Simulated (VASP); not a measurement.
A run of VASP 6.6.1 is set up as follows.

Contents of INCAR:

```
SYSTEM = SnSe2
PREC = Accurate
ENCUT = 600
EDIFF = 1E-6
ISMEAR = 0
SIGMA = 0.1
LREAL = .False.
LASPH = .True.
NELM = 60
ALGO = Normal
ISIF = 3
LWAVE = .False.
LCHARG = .False.
GGA = PE
IBRION = 2
NSW = 80
EDIFFG = -0.05
```

File KPOINTS:

```
Automatic mesh
0
Gamma
  6 6 2
  0 0 0
```

File POSCAR:

```
SnSe2
1.0
    3.8524471397      0.0000000000      0.0000000000
    0.0000000000      3.8524471397      0.0000000000
    0.0000000000      0.0000000000     14.2295959263
Sn Se
2 4
Direct
    0.0000000000      0.0000000000      0.5000000000
    0.5000000000      0.5000000000      0.0000000000
    0.0000000000      0.5000000000      0.8903888694
    0.0000000000      0.5000000000      0.3903888694
    0.5000000000      0.0000000000      0.6096111306
    0.5000000000      0.0000000000      0.1096111306
```

Potentials or basis: VASP PAW PBE potentials, release 64 (Sn_d, Se).

Command:

```bash
$ cat potpaw_PBE.64/Sn_d/POTCAR potpaw_PBE.64/Se/POTCAR > POTCAR
$ mpirun -np 1 vasp_std > vasp.out
```

Predict the space group after relaxing (to 0.1 Å).

P4_2/nmc (No. 137).

Estimate the band gap on the k mesh.

0.55 eV (least direct gap 0.83 eV).

What does it give for the relaxed volume?

38.44 Å³/atom.

Predict the relaxed cell.

a = 3.954 Å, b = 3.954 Å, c = 14.749 Å, α = 90.00°, β = 90.00°, γ = 90.00°.

Final structure:
```xyz
6
Lattice="3.9544 0.0000 0.0000 0.0000 3.9544 0.0000 0.0000 0.0000 14.7494" Properties=species:S:1:pos:R:3 pbc="T T T"
Sn    0.0000    0.0000    7.3747
Sn    1.9772    1.9772    0.0000
Se    0.0000    1.9772   13.0934
Se    0.0000    1.9772    5.7186
Se    1.9772    0.0000    9.0308
Se    1.9772    0.0000    1.6561
```

Caveat: spin-orbit coupling is left out, which moves the levels of the heavy elements; this functional lacks dispersion, which binds the layers, so the pressure and a relaxed spacing across them are unreliable. A k mesh can miss the band edges.

Timing: the PBE cell relaxation behind this (6 atoms in its input) needed 3.6 min on one MPI rank of Intel Xeon 6975P-C (Granite Rapids). The host was shared with other jobs.
